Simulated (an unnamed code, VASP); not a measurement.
## One calculation of CdTeH2, two programs

```xyz
4
Lattice="4.6795 0.0000 0.0000 -2.3398 4.0526 0.0000 0.0000 0.0000 18.5299" Properties=species:S:1:pos:R:3 pbc="T T T"
Cd    0.0000    2.7017    4.5299
Te    2.3398    1.3509    4.0000
H    -0.3248    0.1875    7.5299
H     0.3248   -0.1875    7.5299
```

Alike in both runs: task single point; functional PBE; dispersion D3(BJ); k mesh 6 × 6 × 1; occupations gaussian, width 0.05 eV; no spin polarisation.

```csv
,VASP,unnamed code
version,VASP 6.6.1,unnamed code
potentials or method,"VASP PAW PBE potentials, release 64 (Cd, Te, H), cutoff 400 eV","scalar-relativistic, plane waves, PAW"
valence electrons in the cell,20,38
```

```tsv
	VASP	unnamed code	unnamed code less VASP
gap on the k mesh at the Fermi level (eV)	1.29	1.30	+0.009
least direct gap on the mesh (eV)	1.29	1.30	+0.009
rms of the force components (eV/Å)	0.023	0.024	+0.0012
```

Atom by atom the forces differ by 0.003 eV/Å (rms over components). VASP's potentials hold 20 valence electrons a cell and the unnamed code's 38, so a difference there can come from the potentials and not from the codes.

Neither program's run includes spin-orbit coupling.

Time and hardware:

|  | VASP | unnamed code |
| --- | --- | --- |
| wall time | not given | 11 s |
| run on | 1 core | 1 thread |
| processor | Intel Xeon 6975P-C (Granite Rapids) | Intel Xeon Platinum 8259CL (Skylake/Cascade Lake) |
| launch command | `mpirun -np 1 vasp_std > vasp.out` | `dft run input.yaml --threads 1 --pin off --max-ram 3072MiB --backend cpu --events-out ev --progress --plain --runs-dir out` |

Each time is that of a single run on a host shared with other jobs, which can slow it. A run may also have computed things that aren't shown. The unnamed code was a development build.
